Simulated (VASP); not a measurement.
Input of a VASP 6.6.1 run:

File INCAR:

```
ALGO = Normal
DIPOL = 0.5 0.5 0.294
EDIFF = 1E-6
ENCUT = 400
GGA = PE
GGA_COMPAT = False
IDIPOL = 3
ISIF = 2
ISMEAR = -1
LASPH = True
LCHARG = False
LDIPOL = True
LREAL = False
LWAVE = False
NBANDS = 20
NELM = 120
NELMDL = -8
PREC = Accurate
SIGMA = 0.02
```

Contents of KPOINTS:

```
k-points
0
Gamma
  12 12 1
```

POSCAR

```
MoS2
1.0
    3.2157086120      0.0000000000      0.0000000000
   -1.6078543060      2.7848853491      0.0000000000
    0.0000000000      0.0000000000     30.5725179208
Mo S
1 2
Direct
    0.3333333333      0.6666666667      0.2943820337
    0.6666666667      0.3333333333      0.3448314893
    0.6666666667      0.3333333333      0.2439325781
```

Potentials or basis: VASP PAW PBE potentials, release 64 (Mo_sv, S).

The run is started by

```sh
$ cat potpaw_PBE.64/Mo_sv/POTCAR potpaw_PBE.64/S/POTCAR > POTCAR
$ mpirun -np 1 vasp_std > vasp.out
```

Problem. Predict the band gap on the k mesh.

Solution. 1.37 eV (least direct gap 1.56 eV).

Problem. Predict the largest force.

Solution. 0.183 eV/Å.

Forces in eV/Å, atoms in the order of the input:
```
Mo   0.000  0.000  0.000
S    0.000  0.000  0.183
S    0.000  0.000 -0.183
```

Caveat: the cell differs from its parent crystal (strain +1.0%).

Time and hardware: the PBE single point behind this (3 atoms in its input) needed 1.8 min on one MPI rank of Intel Xeon 8481C. The host was shared, so the time is rough.
